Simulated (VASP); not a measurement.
# Cu in VASP: notebook

Runs on Cu. Level: LDA. Tasks: single point.

Program: VASP 6.6.1. These are calculated values, not measurements. Logs are shortened: lines on timing, memory, paths and dates and some standing lists are left out, and cuts for length are marked.

## 1. The cell of the first run

The cell holds layers a few Å apart, 3 atoms: a = 2.556 Å, b = 2.556 Å, c = 8.082 Å, α = 61.68°, β = 61.68°, γ = 60.00°.

## 2. Single point, LDA

Input file INCAR:

```
SYSTEM = Cu
  PREC = Accurate
  ENCUT = 520
  EDIFF = 1E-6
  ISMEAR = -1
  SIGMA = 0.15
  LREAL = .False.
  LASPH = .True.
  NELM = 120
  ALGO = Normal
  ISIF = 2
  LWAVE = .False.
  LCHARG = .True.
  GGA = CA
  LELF = .True.
  LVHAR = .True.
  NBANDS = 24
  GGA_COMPAT = .False.
  NELMDL = -8
```

Input file KPOINTS:

```
regular mesh
0
Gamma
  8 8 8
  0 0 0
```

Input file POSCAR:

```
Cu
1.0
    0.0000000000      1.8075000000      1.8075000000
    1.8075000000      0.0000000000      1.8075000000
    5.7111751346      5.7111751346     -0.2886751346
Cu
3
Direct
    0.0000000000      0.0000000000      0.0000000000
    0.0246498598      0.0246498598      0.3086834735
    0.0492997196      0.0492997196      0.6173669470
```

Potentials or basis: VASP PAW LDA potentials, release 64 (Cu).

Started as:

```sh
> cat potpaw_LDA.64/Cu/POTCAR > POTCAR
> mpirun -np 1 vasp_std > vasp.out
```

OUTCAR:

```text
SYSTEM = Cu
   PREC = Accurate
   ENCUT = 520
   EDIFF = 1E-6
   ISMEAR = -1
   LREAL = .False.
   LASPH = .True.
   NELM = 120
   ISIF = 2
   GGA = CA
   NELMDL = -8

 ion  position               nearest neighbor table
   1  0.000  0.000  0.000-   2 2.56   2 2.56   2 2.56
   2  0.025  0.025  0.309-   1 2.56   3 2.56   1 2.56   1 2.56   3 2.56   3 2.56
   3  0.049  0.049  0.617-   2 2.56   2 2.56   2 2.56

  LATTYP: Found a hexagonal cell.
 ALAT       =     2.5561910140
 C/A-ratio  =     2.6450932784

  Lattice vectors:

 A1 = (   0.0000000000,  -1.8075000000,  -1.8075000000)
 A2 = (  -1.8075000000,   1.8075000000,   0.0000000000)
 A3 = (   3.9036751346,   3.9036751346,  -3.9036751346)

Analysis of symmetry for initial positions (statically):
=====================================================================
 Subroutine PRICEL returns:
 Original cell was already a primitive cell.

 Routine SETGRP: Setting up the symmetry group for a
 hexagonal supercell.

 Subroutine GETGRP returns: Found 12 space group operations
 (whereof  6 operations were pure point group operations)
 out of a pool of 24 trial point group operations.

The static configuration has the point symmetry C_3v.
 The point group associated with its full space group is D_3d.

Analysis of symmetry for dynamics (positions and initial velocities):
=====================================================================
 Subroutine PRICEL returns:
 Original cell was already a primitive cell.

 Routine SETGRP: Setting up the symmetry group for a
 hexagonal supercell.

 Subroutine GETGRP returns: Found 12 space group operations
 (whereof  6 operations were pure point group operations)
 out of a pool of 24 trial point group operations.

The dynamic configuration has the point symmetry C_3v.
 The point group associated with its full space group is D_3d.

 Subroutine INISYM returns: Found 12 space group operations
 (whereof  6 operations are pure point group operations),
 and found     1 'primitive' translations

----------------------------------------------------------------------------------------

                                     Primitive cell

  volume of cell :      38.2606

  direct lattice vectors                    reciprocal lattice vectors
     0.000000000  1.807500000  1.807500000    -0.269806401  0.283443945  0.269806401
     1.807500000  0.000000000  1.807500000     0.283443945 -0.269806401  0.269806401
[... 85 lines left out ...]
   ENCUT  =  520.0 eV  38.22 Ry    6.18 a.u.   4.75  4.75 15.03*2*pi/ulx,y,z
   NELM   =    120;   NELMIN=  2; NELMDL= -8     # of ELM steps
   EDIFF  = 0.1E-05   stopping-criterion for ELM
   LREAL  =      F    real-space projection
   EDIFFG = 0.1E-04   stopping-criterion for IOM
   NSW    =      0    number of steps for IOM
   IBRION =     -1    ionic relax: 0-MD 1-quasi-New 2-CG
   NFREE  =      0    steps in history (QN), initial steepest desc. (CG)
   ISIF   =      2    stress and relaxation
   ISYM   =      2    0-nonsym 1-usesym 2-fastsym
   POTIM  = 0.5000    time-step for ionic-motion
   TEBEG  =    0.0;   TEEND  =   0.0 temperature during run
   PSTRESS=    0.0 pullay stress
   NELECT =      33.0000    total number of electrons
   NUPDOWN=      -1.0000    fix difference up-down
   EMIN   =  10.00;   EMAX   =-10.00  energy-range for DOS
   EFERMI =   0.00;   METHOD = LEGACY
   ISMEAR =    -1;   SIGMA  =   0.15  broadening in eV -4-tet -1-fermi 0-gaus
   EFERMI_NEDOS =   21; number of points for ismear=-14 and -15
   IALGO  =     38    algorithm
   IMIX   =      4    mixing-type and parameters
     AMIX     =   0.40;   BMIX     =  1.00
     AMIX_MAG =   1.60;   BMIX_MAG =  1.00
  volume/ion in A,a.u.               =      12.75        86.07
  Fermi-wavevector in a.u.,A,eV,Ry     =   1.558340  2.944836 33.040721  2.428424
  Thomas-Fermi vector in A             =   2.661859
   LORBIT       =      0    0 simple, 1 ext, 2 COOP (PROOUT), +10 PAW based schemes
   GGA     = CA    functional components
   LHFCALC =     F    Hartree Fock is set to
   AEXX    =    0.0000 exact exchange contribution
   IVDW    =     0    specifies the selected vdW correction
   LEPSILON=     F    determine dielectric tensor
   LRPA    =     F    only Hartree local field effects (RPA)
 non-spin polarized calculation
  energy-cutoff  :      520.00
  volume of cell :       38.26
 maximum number of plane-waves:      1046
   NGX =  9   NGY =  9   NGZ = 29

 number of electron      32.9999986 magnetization

 Free energy of the ion-electron system (eV)
  ---------------------------------------------------
  ext. energy  EPLUGINS =         0.00000000
  ---------------------------------------------------
  free energy    TOTEN  =       -13.61630919 eV

  energy without entropy =      -13.52289075  energy(sigma->0) =      -13.56959997

 E-fermi :   6.4204     XC(G=0): -12.6284

 val. band max:        6.4003928688   @ k =   0.5000   0.2500   0.1250
 cond. band min:       6.4404958564   @ k =   0.2500   0.0000   0.1250
 fundamental gap:      0.0401029875
 Fermi energy:         6.4203951512

 k-point     1 :       0.0000    0.0000    0.0000
  band No.  band energies     occupation
      1      -2.4695      2.00000
      2       0.2979      2.00000
      3       0.7379      2.00000
      4       3.2823      2.00000
      5       3.4150      2.00000
      6       3.4625      2.00000
[... 637 lines left out ...]
     23      15.5245      0.00000
     24      17.0134      0.00000

 [... further k-points ...]

------------------------ aborting loop because EDIFF is reached ----------------------------------------

  FORCE on cell =-STRESS in cart. coord.  units (eV):
  Direction    XX          YY          ZZ          XY          YZ          ZX
  --------------------------------------------------------------------------------------
  -------------------------------------------------------------------------------------
  Total       -3.6537219     -3.6537219     -3.6537219     -0.3792190      0.3792190      0.3792190
  in kB     -153.0010931   -153.0010931   -153.0010931    -15.8799497     15.8799497     15.8799497
  external PRESSURE =    -153.0010931 kB  Pullay stress =       0.0000000 kB

 VOLUME and BASIS-vectors are now :
 -----------------------------------------------------------------------------
  energy-cutoff  :      520.00
  volume of cell :       38.26
      direct lattice vectors                 reciprocal lattice vectors
     0.000000000  1.807500000  1.807500000    -0.269806401  0.283443945  0.269806401
     1.807500000  0.000000000  1.807500000     0.283443945 -0.269806401  0.269806401
     5.711175135  5.711175135 -0.288675135     0.085389619  0.085389619 -0.085389619

 POSITION                                       TOTAL-FORCE (eV/Angst)
 -----------------------------------------------------------------------------------
      0.00000      0.00000      0.00000        -0.228263     -0.228263      0.228263
      1.80750      1.80750     -0.00000        -0.000000      0.000000     -0.000000
      3.61500      3.61500     -0.00000         0.228263      0.228263     -0.228263
 -----------------------------------------------------------------------------------
    total drift:                               -0.000003     -0.000003      0.000003

  FREE ENERGIE OF THE ION-ELECTRON SYSTEM (eV)
  ---------------------------------------------------
  free  energy   TOTEN  =       -13.6163091859 eV

  energy  without entropy=      -13.5228907525  energy(sigma->0) =      -13.56959997
```

OSZICAR:

```text
N       E                     dE             d eps       ncg     rms          rms(c)
DAV:   1     0.222275892870E+03    0.22228E+03   -0.14723E+04  3296   0.242E+03
DAV:   2    -0.258308064001E+00   -0.22253E+03   -0.21127E+03  3120   0.344E+02
DAV:   3    -0.162350422146E+02   -0.15977E+02   -0.14666E+02  3784   0.134E+02
DAV:   4    -0.164747830925E+02   -0.23974E+00   -0.23958E+00  3800   0.207E+01
DAV:   5    -0.164781916939E+02   -0.34086E-02   -0.34085E-02  4432   0.212E+00
DAV:   6    -0.164782539139E+02   -0.62220E-04   -0.62221E-04  4232   0.240E-01
DAV:   7    -0.164782559232E+02   -0.20093E-05   -0.20095E-05  3856   0.359E-02
DAV:   8    -0.164782559948E+02   -0.71590E-07   -0.71468E-07  2992   0.699E-03    0.136E+01
DAV:   9    -0.150306870468E+02    0.14476E+01   -0.23779E+01  3304   0.118E+02    0.785E+00
DAV:  10    -0.136465930413E+02    0.13841E+01   -0.51009E+00  3648   0.533E+01    0.733E-01
DAV:  11    -0.136369014522E+02    0.96916E-02   -0.17122E-01  4152   0.153E+01    0.101E+00
DAV:  12    -0.136234947592E+02    0.13407E-01   -0.36310E-02  4184   0.991E+00    0.590E-01
DAV:  13    -0.136163595820E+02    0.71352E-02   -0.12511E-02  4664   0.233E+00    0.412E-02
DAV:  14    -0.136163202282E+02    0.39354E-04   -0.65261E-04  4784   0.686E-01    0.305E-02
DAV:  15    -0.136163156738E+02    0.45544E-05   -0.11274E-04  3976   0.343E-01    0.192E-02
DAV:  16    -0.136163092232E+02    0.64505E-05   -0.16380E-05  4248   0.952E-02    0.336E-03
DAV:  17    -0.136163091859E+02    0.37330E-07   -0.10142E-06  2216   0.251E-02
   1 F= -.13616309E+02 E0= -.13569600E+02  d E =-.934184E-01
```

Wall time 100 s (1 thread of Intel Xeon (Emerald Rapids), shared host); peak memory 0.17 GiB.

What came out:

```
Free energy            : -13.6163 eV
Largest force          : 0.395 eV/Å
Band gap on the k mesh : zero (an odd number of electrons rules out a gap without spin polarisation)
```

Forces in eV/Å, atoms in the order of the input:
```
Cu  -0.228 -0.228  0.228
Cu   0.000  0.000  0.000
Cu   0.228  0.228 -0.228
```

## 3. Single point, LDA

This run uses another cell than the first one, of 12.28 Å³/atom.

Input file INCAR:

```
PREC     = Accurate       # precision mode
ENCUT    = 520            # plane-wave cutoff, eV
EDIFF    = 1E-6           # SCF threshold, eV
ISMEAR   = -1             # smearing method
SIGMA    = 0.15           # smearing width, eV
LREAL    = F              # projectors in reciprocal space
LASPH    = T              # aspherical terms in the spheres
NELM     = 120            # most SCF steps
ALGO     = Normal         # electronic algorithm
ISIF     = 2              # what is computed and relaxed
LWAVE    = F              # write WAVECAR
LCHARG   = F              # write CHGCAR
GGA      = CA             # functional
NBANDS   = 24             # bands
GGA_COMPAT= F            
NELMDL   = -8
```

Input file KPOINTS:

```
Automatic mesh
0
Gamma
  8 8 8
```

Input file POSCAR:

```
Cu
1.0
    0.0000000000      1.8075000000      1.8075000000
    1.8075000000      0.0000000000      1.8075000000
    5.5668375673      5.5668375673     -0.1443375673
Cu
3
Direct
    0.0000000000      0.0000000000      0.0000000000
    0.0127981384      0.0127981384      0.3205351949
    0.0255962768      0.0255962768      0.6410703899
```

Potentials or basis: VASP PAW LDA potentials, release 64 (Cu).

Started as:

```sh
> cat potpaw_LDA.64/Cu/POTCAR > POTCAR
> mpirun -np 1 vasp_std > vasp.out
```

It took 75 s on 1 thread of Intel Xeon 8481C, shared host; peak memory 0.17 GiB.

Results (log left out):

| Item | Value |
| --- | --- |
| Free energy | -13.8443 eV |
| Largest force | 0.404 eV/Å |
| Band gap on the k mesh | zero (an odd number of electrons rules out a gap without spin polarisation) |

Forces in eV/Å, atoms in the order of the input:
```
Cu  -0.233 -0.233  0.233
Cu   0.000  0.000  0.000
Cu   0.233  0.233 -0.233
```

Levels at points of the mesh, in eV from the Fermi level:
```
           k point  band 15  band 16  band 17  band 18  band 19  band 20
(0.00, 0.00, 0.00)    -1.91    -1.91    -1.81    -1.81     7.03     8.07
(0.50, 0.00, 0.00)    -1.52    -0.73     1.23     1.30     3.72     8.20
(0.50, 0.50, 0.00)    -1.49     0.46     0.62     1.54     4.74     5.00
(0.00, 0.00, 0.50)    -2.10    -1.65    -1.65    -1.14     2.96    14.62
```

## 4. Single point, LDA

This run uses another cell than the first one, of 17.47 Å³/atom.

Input file INCAR:

```
  PREC = Accurate
  ENCUT = 520
  EDIFF = 1E-6
  ISMEAR = -1
  SIGMA = 0.15
  LREAL = False
  LASPH = True
  NELM = 120
  ALGO = Normal
  ISIF = 2
  LWAVE = False
  LCHARG = False
  NBANDS = 24
  GGA_COMPAT = False
  NELMDL = -8
```

KPOINTS is that of step 3.

Input file POSCAR:

```
Cu
1.0
    0.0000000000      1.8075000000      1.8075000000
    1.8075000000      0.0000000000      1.8075000000
    7.1545508076      7.1545508076     -1.7320508076
Cu
3
Direct
    0.0000000000      0.0000000000      0.0000000000
    0.1079754597      0.1079754597      0.2253578736
    0.2159509195      0.2159509195      0.4507157472
```

Started as:

```sh
> cat potpaw_LDA.64/Cu/POTCAR > POTCAR
> mpirun -np 1 vasp_std > vasp.out
```

It took 4.2 min on 1 thread of Intel Xeon 8481C, shared host; peak memory 0.19 GiB.

The run converged. Its results:

| Quantity | Value |
| --- | --- |
| Free energy | -12.7976 eV |
| Largest force | 0.478 eV/Å |
| Band gap on the k mesh | zero (an odd number of electrons rules out a gap without spin polarisation) |

Forces on the atoms (eV/Å):
```
Cu   0.276  0.276 -0.276
Cu   0.000  0.000  0.000
Cu  -0.276 -0.276  0.276
```

Levels at points of the mesh, in eV from the Fermi level:
| k point | band 15 | band 16 | band 17 | band 18 | band 19 | band 20 |
| --- | --- | --- | --- | --- | --- | --- |
| (0.00, 0.00, 0.00) | -1.84 | -1.79 | -1.62 | -1.62 | 0.47 | 4.63 |
| (0.50, 0.00, 0.00) | -1.39 | 0.07 | 1.19 | 1.58 | 4.41 | 5.83 |
| (0.50, 0.50, 0.00) | -1.39 | 0.09 | 1.17 | 1.60 | 4.54 | 5.45 |
| (0.00, 0.00, 0.50) | -1.84 | -1.62 | -1.62 | -1.20 | -0.46 | 6.61 |

## 5. Summary

| cell | gap on the mesh (eV) | largest force (eV/Å) |
| --- | --- | --- |
| a = 2.556, b = 2.556, c = 8.082 Å, angles 61.7, 61.7, 60.0°, 3 atoms | none | 0.40 |
| a = 2.556, b = 2.556, c = 7.874 Å, angles 60.9, 60.9, 60.0°, 3 atoms | none | 0.40 |
| a = 2.556, b = 2.556, c = 10.265 Å, angles 68.1, 68.1, 60.0°, 3 atoms | none | 0.48 |

Alike in all rows: task single point; level LDA; potentials or basis VASP PAW LDA potentials, release 64 (Cu); no spin polarisation; k mesh 8 × 8 × 8; cutoff (eV) 520; smearing fermi-dirac 0.15 eV.

Total energies depend on the potentials used, so only differences within one code and one set of settings carry meaning.

The gap in the log of VASP goes by the Fermi energy; the results here count the filled bands.